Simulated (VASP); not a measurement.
A run of VASP 6.6.1 is set up as follows.

INCAR

```
SYSTEM = AlAs
PREC = Accurate
ENCUT = 400
EDIFF = 1E-6
ISMEAR = 0
SIGMA = 0.05
LREAL = .False.
LASPH = .True.
NELM = 120
ALGO = Normal
ISIF = 2
LWAVE = .False.
LCHARG = .False.
LDIPOL = .True.
IDIPOL = 3
DIPOL = 0.5 0.5 0.382
GGA = PE
IVDW = 12
NBANDS = 16
GGA_COMPAT = .False.
NELMDL = -8
```

Contents of KPOINTS:

```
Automatic mesh
0
Gamma
  9 9 1
  0 0 0
```

The input POSCAR:

```
AlAs
1.0
    4.0381638297      0.0000000000      0.0000000000
   -2.0190819148      3.4971524611      0.0000000000
    0.0000000000      0.0000000000     18.4172773816
Al As
2 2
Direct
    0.3333333333      0.6666666667      0.2692384215
    0.8888888889      0.7777777778      0.5205588852
    0.6666666667      0.3333333333      0.2443357890
    0.5555555556      1.1111111111      0.4956562526
```

Potentials or basis: VASP PAW PBE potentials, release 64 (Al, As).

The run is started by

```sh
$ cat potpaw_PBE.64/Al/POTCAR potpaw_PBE.64/As/POTCAR > POTCAR
$ mpirun -np 1 vasp_std > vasp.out
```

Task: Predict the largest force.

Result: 0.086 eV/Å.

Task: What does it give for the band gap on the k mesh?

Result: 0.95 eV (least direct gap 1.28 eV).

Forces on the atoms (eV/Å):
```
Al   0.000  0.002  0.076
Al   0.000  0.008 -0.011
As   0.000  0.030  0.011
As   0.000 -0.041 -0.076
```

Caveat: the cell differs from its parent crystal (layers slid over each other).

The PBE+D3(BJ) single point behind this (4 atoms in its input) needed 2.3 min of wall time on one MPI rank of Intel Xeon 8481C. The host was shared with other jobs, which can slow a run.
